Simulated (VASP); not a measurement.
Here is a VASP 6.6.1 calculation.

The input INCAR:

```
ALGO = Normal
EDIFF = 1E-7
EDIFFG = -0.01
ENCUT = 500
GGA = PE
GGA_COMPAT = F
IBRION = 2
ISIF = 3
ISMEAR = -1
LASPH = T
LCHARG = F
LREAL = F
LWAVE = F
NELM = 120
NELMIN = 4
NSW = 60
PREC = Accurate
SIGMA = 0.1
```

KPOINTS

```
k-points
0
Gamma
  4 4 4
```

Contents of POSCAR:

```
RbSbCl3
1.0
    5.4156420000      0.0000000000      0.0000000000
    0.0000000000      5.4156420000      0.0000000000
    0.0000000000      0.0000000000      5.4156420000
Rb Sb Cl
1 1 3
Direct
    0.0000000000      0.0000000000      0.0000000000
    0.5000000000      0.5000000000      0.5000000000
    0.0000000000      0.5000000000      0.5000000000
    0.5000000000      0.0000000000      0.5000000000
    0.5000000000      0.5000000000      0.0000000000
```

Potentials or basis: VASP PAW PBE potentials, release 64 (Rb_sv, Sb, Cl).

The run is started by

```bash
$ cat potpaw_PBE.64/Rb_sv/POTCAR potpaw_PBE.64/Sb/POTCAR potpaw_PBE.64/Cl/POTCAR > POTCAR
$ mpirun -np 1 vasp_std > vasp.out
```

**Question.** Estimate the relaxed volume.

**Answer.** 34.04 Å³/atom.

**Question.** Estimate the relaxed cell.

**Answer.** a = 5.542 Å, b = 5.542 Å, c = 5.542 Å, α = 90.00°, β = 90.00°, γ = 90.00°.

**Question.** Predict the band gap on the k mesh.

**Answer.** Zero (an odd number of electrons rules out a gap without spin polarisation).

**Question.** What does it give for the space group after relaxing (to 0.1 Å)?

**Answer.** Pm-3m (No. 221).

Step by step:
```csv
step,energy change (eV),largest force (eV/Å),pressure (GPa),volume (Å³)
1,0.0000,0.0000,2.16,158.84
2,-0.0709,0.0000,0.20,168.90
3,-0.0717,0.0000,0.00,170.22
```

Caveat: spin-orbit coupling is left out, which moves the levels of the heavy elements; an odd number of electrons without spin polarisation forces a metal; a magnetic or distorted state may lie lower.

The PBE cell relaxation behind this (5 atoms in its input) took 1.9 min (wall time) on one MPI rank of Intel Xeon (Emerald Rapids). The host was shared with other jobs.
